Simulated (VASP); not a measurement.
# C (P6_3/mmc) in VASP: notebook

The runs below take C through single point, with LDA.

All numbers are computed with VASP 6.6.1; they aren't measurements. Logs are shortened: lines on timing, memory, paths and dates and some standing lists are left out, and cuts for length are marked.

## Step 1: The cell of the first run

It takes space group P6_3/mmc (No. 194, hexagonal). The conventional cell has a = 2.492 Å, b = 2.492 Å, c = 12.906 Å, α = 90.00°, β = 90.00°, γ = 120.00°. Within 2.0 Å of C (site symmetry 3m) lie 4 C at 1.54 to 1.63 Å. C (site symmetry 3m) has 4 C at 1.54 to 1.60 Å within 2.0 Å. Within 2.0 Å of C (site symmetry 3m) lie 4 C at 1.54 to 1.60 Å.

## Step 2: Single point, LDA

Input file INCAR:

```
PREC     = Accurate       # precision mode
ENCUT    = 1300           # plane-wave cutoff, eV
EDIFF    = 1E-6           # SCF threshold, eV
ISMEAR   = 0              # smearing method
SIGMA    = 0.05           # smearing width, eV
LREAL    = False          # projectors in reciprocal space
LASPH    = True           # aspherical terms in the spheres
NELM     = 120            # most SCF steps
ALGO     = Normal         # electronic algorithm
ISIF     = 2              # what is computed and relaxed
LWAVE    = False          # write WAVECAR
LCHARG   = True           # write CHGCAR
GGA      = CA             # functional
LELF     = True           # ELF
LVHAR    = True         
NBANDS   = 36             # bands
GGA_COMPAT= False
```

Input file KPOINTS:

```
Automatic mesh
0
Gamma
  12 12 2
```

Input file POSCAR:

```
C
1.0
    2.4921382545      0.0000000000      0.0000000000
   -1.2460691272      2.1582550381      0.0000000000
    0.0000000000      0.0000000000     12.9064000000
C
12
Direct
    0.0000000000      0.0000000000      0.1868599868
    0.0000000000      0.0000000000      0.6868599868
    0.0000000000      0.0000000000      0.3131400132
    0.0000000000      0.0000000000      0.8131400132
    0.3333333333      0.6666666667      0.5207718743
    0.6666666667      0.3333333333      0.0207718743
    0.3333333333      0.6666666667      0.9792281257
    0.6666666667      0.3333333333      0.4792281257
    0.3333333333      0.6666666667      0.6450609412
    0.6666666667      0.3333333333      0.1450609412
    0.3333333333      0.6666666667      0.8549390588
    0.6666666667      0.3333333333      0.3549390588
```

Potentials or basis: VASP PAW LDA potentials, release 64 (C_h).

Launch:

```
$ cat potpaw_LDA.64/C_h/POTCAR > POTCAR
$ mpirun -np 1 vasp_std > vasp.out
```

OUTCAR:

```text
PREC = Accurate
   ENCUT = 1300
   EDIFF = 1E-6
   ISMEAR = 0
   LREAL = False
   LASPH = True
   NELM = 120
   ISIF = 2
   GGA = CA

 ion  position               nearest neighbor table
   1  0.000  0.000  0.187-
   2  0.000  0.000  0.687-
   3  0.000  0.000  0.313-
   4  0.000  0.000  0.813-
   5  0.333  0.667  0.521-
   6  0.667  0.333  0.021-
   7  0.333  0.667  0.979-
   8  0.667  0.333  0.479-
   9  0.333  0.667  0.645-
  10  0.667  0.333  0.145-
  11  0.333  0.667  0.855-
  12  0.667  0.333  0.355-

  LATTYP: Found a hexagonal cell.
 ALAT       =     2.4921382545
 C/A-ratio  =     5.1788459074

  Lattice vectors:

 A1 = (   2.4921382545,   0.0000000000,   0.0000000000)
 A2 = (  -1.2460691272,   2.1582550381,   0.0000000000)
 A3 = (   0.0000000000,   0.0000000000,  12.9064000000)

Analysis of symmetry for initial positions (statically):
=====================================================================
 Subroutine PRICEL returns:
 Original cell was already a primitive cell.

 Routine SETGRP: Setting up the symmetry group for a
 hexagonal supercell.

 Subroutine GETGRP returns: Found 24 space group operations
 (whereof 12 operations were pure point group operations)
 out of a pool of 24 trial point group operations.

The static configuration has the point symmetry D_3d.
 The point group associated with its full space group is D_6h.

Analysis of symmetry for dynamics (positions and initial velocities):
=====================================================================
 Subroutine PRICEL returns:
 Original cell was already a primitive cell.

 Routine SETGRP: Setting up the symmetry group for a
 hexagonal supercell.

 Subroutine GETGRP returns: Found 24 space group operations
 (whereof 12 operations were pure point group operations)
 out of a pool of 24 trial point group operations.

The dynamic configuration has the point symmetry D_3d.
 The point group associated with its full space group is D_6h.

 Subroutine INISYM returns: Found 24 space group operations
 (whereof 12 operations are pure point group operations),
 and found     1 'primitive' translations

----------------------------------------------------------------------------------------

                                     Primitive cell

  volume of cell :      69.4193

  direct lattice vectors                    reciprocal lattice vectors
     2.492138254  0.000000000  0.000000000     0.401261847  0.231668636  0.000000000
    -1.246069127  2.158255038  0.000000000     0.000000000  0.463337271  0.000000000
     0.000000000  0.000000000 12.906400000     0.000000000  0.000000000  0.077480940

  length of vectors
     2.492138254  2.492138254 12.906400000     0.463337271  0.463337271  0.077480940

  position of ions in fractional coordinates (direct lattice)
     0.000000000  0.000000000  0.186859987
     0.000000000  0.000000000  0.686859987
     0.000000000  0.000000000  0.313140013
     0.000000000  0.000000000  0.813140013
     0.333333333  0.666666667  0.520771874
     0.666666667  0.333333333  0.020771874
     0.333333333  0.666666667  0.979228126
     0.666666667  0.333333333  0.479228126
     0.333333333  0.666666667  0.645060941
     0.666666667  0.333333333  0.145060941
     0.333333333  0.666666667  0.854939059
     0.666666667  0.333333333  0.354939059

  ion indices of the primitive-cell ions
   primitive index   ion index
                 1           1
                 2           2
                 3           3
                 4           4
                 5           5
                 6           6
                 7           7
                 8           8
                 9           9
                10          10
                11          11
                12          12

----------------------------------------------------------------------------------------

 KPOINTS: Automatic mesh

Automatic generation of k-mesh.
 Grid dimensions read from file:
 generate k-points for:   12   12    2

 Generating k-lattice:

  Cartesian coordinates                     Fractional coordinates (reciprocal lattice)
     0.033438487  0.019305720  0.000000000     0.083333333  0.000000000  0.000000000
     0.000000000  0.038611439  0.000000000     0.000000000  0.083333333  0.000000000
     0.000000000  0.000000000  0.038740470     0.000000000  0.000000000  0.500000000

  Length of vectors
     0.038611439  0.038611439  0.038740470

  Shift w.r.t. Gamma in fractional coordinates (k-lattice)
     0.000000000  0.000000000  0.000000000

 Subroutine IBZKPT returns following result:
 ===========================================

 Found     38 irreducible k-points:

 Following reciprocal coordinates:
            Coordinates               Weight
  0.000000  0.000000  0.000000      1.000000
  0.083333 -0.000000  0.000000      6.000000
  0.166667 -0.000000  0.000000      6.000000
  0.250000 -0.000000  0.000000      6.000000
  0.333333  0.000000  0.000000      6.000000
  0.416667 -0.000000  0.000000      6.000000
[... 16 lines left out ...]
  0.250000 -0.000000  0.500000      6.000000
  0.333333  0.000000  0.500000      6.000000
 [... further k-points ...]
   k-points           NKPTS =     38   k-points in BZ     NKDIM =     38   number of bands    NBANDS=     36
   number of dos      NEDOS =    301   number of ions     NIONS =     12
   total plane-waves  NPLWV = 144000
   dimension x,y,z NGX =    30 NGY =   30 NGZ =  160
   dimension x,y,z NGXF=    60 NGYF=   60 NGZF=  320
   ions per type =              12
   NGX,Y,Z   is equivalent  to a cutoff of  20.01, 20.01, 20.61 a.u.
   NGXF,Y,Z  is equivalent  to a cutoff of  40.02, 40.02, 41.22 a.u.
 SYSTEM =  unknown system
   PREC   = accura    normal or accurate (medium, high low for compatibility)
   ISTART =      0    job   : 0-new  1-cont  2-samecut
   ICHARG =      2    charge: 1-file 2-atom 10-const
   ISPIN  =      1    spin polarized calculation?
   LNONCOLLINEAR =      F non collinear calculations
   LSORBIT =      F    spin-orbit coupling
   LASPH  =      T    aspherical Exc in radial PAW
   ENCUT  = 1300.0 eV  95.55 Ry    9.77 a.u.   7.33  7.33 37.94*2*pi/ulx,y,z
   NELM   =    120;   NELMIN=  2; NELMDL= -5     # of ELM steps
   EDIFF  = 0.1E-05   stopping-criterion for ELM
   LREAL  =      F    real-space projection
   EDIFFG = 0.1E-04   stopping-criterion for IOM
   NSW    =      0    number of steps for IOM
   IBRION =     -1    ionic relax: 0-MD 1-quasi-New 2-CG
   NFREE  =      0    steps in history (QN), initial steepest desc. (CG)
   ISIF   =      2    stress and relaxation
   ISYM   =      2    0-nonsym 1-usesym 2-fastsym
   POTIM  = 0.5000    time-step for ionic-motion
   TEBEG  =    0.0;   TEEND  =   0.0 temperature during run
   PSTRESS=    0.0 pullay stress
   NELECT =      48.0000    total number of electrons
   NUPDOWN=      -1.0000    fix difference up-down
   EMIN   =  10.00;   EMAX   =-10.00  energy-range for DOS
   EFERMI =   0.00;   METHOD = LEGACY
   ISMEAR =     0;   SIGMA  =   0.05  broadening in eV -4-tet -1-fermi 0-gaus
   EFERMI_NEDOS =   21; number of points for ismear=-14 and -15
   IALGO  =     38    algorithm
   IMIX   =      4    mixing-type and parameters
     AMIX     =   0.40;   BMIX     =  1.00
     AMIX_MAG =   1.60;   BMIX_MAG =  1.00
  volume/ion in A,a.u.               =       5.78        39.04
  Fermi-wavevector in a.u.,A,eV,Ry     =   1.447644  2.735651 28.513381  2.095674
  Thomas-Fermi vector in A             =   2.565576
   LORBIT       =      0    0 simple, 1 ext, 2 COOP (PROOUT), +10 PAW based schemes
   GGA     = CA    functional components
   LHFCALC =     F    Hartree Fock is set to
   AEXX    =    0.0000 exact exchange contribution
   IVDW    =     0    specifies the selected vdW correction
   LEPSILON=     F    determine dielectric tensor
   LRPA    =     F    only Hartree local field effects (RPA)
 non-spin polarized calculation
 Gauss-broadening in eV      SIGMA  =   0.05
  energy-cutoff  :     1300.00
  volume of cell :       69.42
 maximum number of plane-waves:      7449
 NGX is ok and might be reduce to    30

 number of electron      48.0000000 magnetization

 Free energy of the ion-electron system (eV)
  ---------------------------------------------------
  ext. energy  EPLUGINS =         0.00000000
  ---------------------------------------------------
  free energy    TOTEN  =      -120.96021381 eV

  energy without entropy =     -120.96021381  energy(sigma->0) =     -120.96021381

 E-fermi :  10.8751     XC(G=0): -13.5507

 val. band max:       10.6532100938   @ k =   0.0000   0.0000   0.0000
 cond. band min:      14.8598785892   @ k =   0.0000   0.0000   0.0000
 fundamental gap:      4.2066684954
 Fermi energy:        10.8750568570

 k-point     1 :       0.0000    0.0000    0.0000
  band No.  band energies     occupation
      1     -10.5248      2.00000
      2      -9.8741      2.00000
      3      -9.7820      2.00000
      4      -7.8348      2.00000
      5      -7.7747      2.00000
      6      -5.5330      2.00000
[... 28 lines left out ...]
     35      18.7141      0.00000
     36      19.2358      0.00000

 k-point     2 :       0.0833   -0.0000    0.0000
  band No.  band energies     occupation
      1     -10.3499      2.00000
      2      -9.7002      2.00000
      3      -9.6084      2.00000
      4      -7.6657      2.00000
      5      -7.6062      2.00000
      6      -5.3767      2.00000
[... 28 lines left out ...]
     35      19.1508      0.00000
     36      19.3283      0.00000
[... 817 lines left out ...]
     35      20.1528      0.00000
     36      20.1538      0.00000

 k-point    24 :       0.3333    0.0000    0.5000
  band No.  band energies     occupation
      1      -7.5971      2.00000
      2      -7.5971      2.00000
      3      -6.2681      2.00000
      4      -6.2681      2.00000
      5      -3.8934      2.00000
      6      -3.8934      2.00000
[... 28 lines left out ...]
     35      19.6035      0.00000
     36      19.6035      0.00000

 [... further k-points ...]

------------------------ aborting loop because EDIFF is reached ----------------------------------------

  FORCE on cell =-STRESS in cart. coord.  units (eV):
  Direction    XX          YY          ZZ          XY          YZ          ZX
  --------------------------------------------------------------------------------------
  -------------------------------------------------------------------------------------
  Total       -0.5400343     -0.5400343    -23.3175195     -0.0000000      0.0000000      0.0000000
  in kB      -12.4638404    -12.4638404   -538.1618590     -0.0000000      0.0000000      0.0000000
  external PRESSURE =    -187.6965132 kB  Pullay stress =       0.0000000 kB

 VOLUME and BASIS-vectors are now :
 -----------------------------------------------------------------------------
  energy-cutoff  :     1300.00
  volume of cell :       69.42
      direct lattice vectors                 reciprocal lattice vectors
     2.492138254  0.000000000  0.000000000     0.401261847  0.231668636  0.000000000
    -1.246069127  2.158255038  0.000000000     0.000000000  0.463337271  0.000000000
     0.000000000  0.000000000 12.906400000     0.000000000  0.000000000  0.077480940

 POSITION                                       TOTAL-FORCE (eV/Angst)
 -----------------------------------------------------------------------------------
      0.00000      0.00000      2.41169        -0.000000      0.000000     -0.103673
      0.00000      0.00000      8.86489         0.000000      0.000000     -0.103673
      0.00000      0.00000      4.04151         0.000000      0.000000      0.103673
      0.00000      0.00000     10.49471         0.000000      0.000000      0.103673
     -0.00000      1.43884      6.72129        -0.000000     -0.000000     -0.041535
      1.24607      0.71942      0.26809        -0.000000      0.000000     -0.041535
     -0.00000      1.43884     12.63831         0.000000     -0.000000      0.041535
      1.24607      0.71942      6.18511        -0.000000      0.000000      0.041535
     -0.00000      1.43884      8.32541        -0.000000      0.000000      0.137907
      1.24607      0.71942      1.87221         0.000000     -0.000000      0.137907
     -0.00000      1.43884     11.03419        -0.000000      0.000000     -0.137907
      1.24607      0.71942      4.58099        -0.000000     -0.000000     -0.137907
 -----------------------------------------------------------------------------------
    total drift:                                0.000000      0.000000      0.000000

  FREE ENERGIE OF THE ION-ELECTRON SYSTEM (eV)
  ---------------------------------------------------
  free  energy   TOTEN  =      -120.9602138105 eV

  energy  without entropy=     -120.9602138105  energy(sigma->0) =     -120.96021381
```

It took 3.3 min on 1 thread of Intel Xeon Platinum 8559C (Emerald Rapids), shared host; peak memory 0.42 GiB.

Results:

* Free energy: -120.9602 eV
* Pressure: -18.8 GPa
* Largest force: 0.138 eV/Å
* Band gap on the k mesh: 4.21 eV

Forces on the atoms (eV/Å):
```
C    0.000  0.000 -0.104
C    0.000  0.000 -0.104
C    0.000  0.000  0.104
C    0.000  0.000  0.104
C    0.000  0.000 -0.042
C    0.000  0.000 -0.042
C    0.000  0.000  0.042
C    0.000  0.000  0.042
C    0.000  0.000  0.138
C    0.000  0.000  0.138
C    0.000  0.000 -0.138
C    0.000  0.000 -0.138
```

Levels at points of the mesh, in eV from the valence-band top:
| k point | band 21 | band 22 | band 23 | band 24 | band 25 | band 26 | band 27 | band 28 |
| --- | --- | --- | --- | --- | --- | --- | --- | --- |
| (0.00, 0.00, 0.00) | -0.77 | -0.24 | 0.00 | 0.00 | 4.21 | 5.80 | 5.80 | 6.70 |
| (0.50, 0.00, 0.00) | -3.98 | -3.95 | -3.60 | -3.05 | 4.79 | 5.15 | 5.64 | 5.75 |
| (0.00, 0.00, 0.50) | -0.24 | -0.24 | -0.24 | -0.24 | 5.36 | 5.36 | 6.11 | 6.11 |
| (0.50, 0.00, 0.50) | -3.81 | -3.81 | -3.32 | -3.32 | 5.01 | 5.01 | 5.30 | 5.30 |

Caveat: the stress differs along the axes, from -54 to -1 GPa. LDA gaps usually lie below the measured ones, often by a third to a half.

## Step 3: Single point, LDA

This run uses another cell than the first one, of 5.77 Å³/atom.

Input file INCAR:

```
SYSTEM = C
PREC = Accurate ; ENCUT = 1300
EDIFF = 1E-6 ; ISMEAR = 0
SIGMA = 0.05 ; LREAL = .FALSE.
LASPH = .TRUE. ; NELM = 120
ALGO = Normal ; ISIF = 2
LWAVE = .FALSE. ; LCHARG = .FALSE.
NBANDS = 36 ; GGA_COMPAT = .FALSE.
```

Input file KPOINTS:

```
Automatic mesh
0
G
  12 12 2
  0 0 0
```

Edit POSCAR of step 2 so:

```diff
@@ -2,5 +2,5 @@
 1.0
-    2.4921382545      0.0000000000      0.0000000000
-   -1.2460691272      2.1582550381      0.0000000000
-    0.0000000000      0.0000000000     12.9064000000
+    2.5503000000      0.0000000000      0.0000000000
+   -1.2751500000      2.2086245873      0.0000000000
+    0.0000000000      0.0000000000     12.2917957867
 C
```

Potentials or basis: VASP PAW LDA potentials, release 64 (C_h).

Launch:

```
$ cat potpaw_LDA.64/C_h/POTCAR > POTCAR
$ mpirun -np 1 vasp_std > vasp.out
```

OUTCAR:

```text
SYSTEM = C
   PREC = Accurate
   ENCUT = 1300
   EDIFF = 1E-6
   ISMEAR = 0
   LREAL = .FALSE.
   LASPH = .TRUE.
   NELM = 120
   ISIF = 2

 ion  position               nearest neighbor table
   1  0.000  0.000  0.187-
   2  0.000  0.000  0.687-
   3  0.000  0.000  0.313-
   4  0.000  0.000  0.813-
   5  0.333  0.667  0.521-
   6  0.667  0.333  0.021-
   7  0.333  0.667  0.979-
   8  0.667  0.333  0.479-
[... 1164 lines left out ...]
  in kB     -273.7514015   -273.7514015    -11.0613883      0.0000000      0.0000000      0.0000000
  external PRESSURE =    -186.1880638 kB  Pullay stress =       0.0000000 kB

 VOLUME and BASIS-vectors are now :
 -----------------------------------------------------------------------------
  energy-cutoff  :     1300.00
  volume of cell :       69.24
      direct lattice vectors                 reciprocal lattice vectors
     2.550300000  0.000000000  0.000000000     0.392110732  0.226385237  0.000000000
    -1.275150000  2.208624587  0.000000000     0.000000000  0.452770473  0.000000000
     0.000000000  0.000000000 12.291795787     0.000000000  0.000000000  0.081355078

 POSITION                                       TOTAL-FORCE (eV/Angst)
 -----------------------------------------------------------------------------------
      0.00000      0.00000      2.29684        -0.000000      0.000000     -0.098959
      0.00000      0.00000      8.44274         0.000000     -0.000000     -0.098959
      0.00000      0.00000      3.84905        -0.000000      0.000000      0.098959
      0.00000      0.00000      9.99495         0.000000     -0.000000      0.098959
     -0.00000      1.47242      6.40122         0.000000      0.000000     -0.087764
      1.27515      0.73621      0.25532        -0.000000      0.000000     -0.087764
     -0.00000      1.47242     12.03647         0.000000     -0.000000      0.087764
      1.27515      0.73621      5.89057        -0.000000      0.000000      0.087764
     -0.00000      1.47242      7.92896         0.000000      0.000000      0.041260
      1.27515      0.73621      1.78306        -0.000000      0.000000      0.041260
     -0.00000      1.47242     10.50874         0.000000     -0.000000     -0.041260
      1.27515      0.73621      4.36284        -0.000000     -0.000000     -0.041260
 -----------------------------------------------------------------------------------
    total drift:                                0.000000      0.000000      0.000000

  FREE ENERGIE OF THE ION-ELECTRON SYSTEM (eV)
  ---------------------------------------------------
  free  energy   TOTEN  =      -121.2705551847 eV

  energy  without entropy=     -121.2705551846  energy(sigma->0) =     -121.27055518
```

Run time: 13 min. Hardware: 1 thread of AMD EPYC, shared host; peak memory 0.39 GiB.

What came out:

```
Free energy            : -121.2706 eV
Pressure               : -18.6 GPa
Largest force          : 0.099 eV/Å
Band gap on the k mesh : 4.18 eV (least direct gap 5.04 eV)
```

Forces in eV/Å, atoms in the order of the input:
```
C    0.000  0.000 -0.099
C    0.000  0.000 -0.099
C    0.000  0.000  0.099
C    0.000  0.000  0.099
C    0.000  0.000 -0.088
C    0.000  0.000 -0.088
C    0.000  0.000  0.088
C    0.000  0.000  0.088
C    0.000  0.000  0.041
C    0.000  0.000  0.041
C    0.000  0.000 -0.041
C    0.000  0.000 -0.041
```

Levels at points of the mesh, in eV from the valence-band top:
| k point | band 20 | band 21 | band 22 | band 23 | band 24 | band 25 | band 26 | band 27 | band 28 | band 29 |
| --- | --- | --- | --- | --- | --- | --- | --- | --- | --- | --- |
| (0.00, 0.00, 0.00) | -1.06 | -1.06 | -0.18 | 0.00 | 0.00 | 5.04 | 5.04 | 5.89 | 6.19 | 6.19 |
| (0.50, 0.00, 0.00) | -4.26 | -4.01 | -3.96 | -3.54 | -2.76 | 4.23 | 4.87 | 4.93 | 5.76 | 6.76 |
| (0.00, 0.00, 0.50) | -1.24 | -0.35 | -0.35 | -0.35 | -0.35 | 5.46 | 5.46 | 5.46 | 5.46 | 6.33 |
| (0.50, 0.00, 0.50) | -4.93 | -3.67 | -3.67 | -3.13 | -3.13 | 4.40 | 4.40 | 5.73 | 5.73 | 6.06 |

Caveat: the stress differs along the axes, from -27 to -1 GPa.
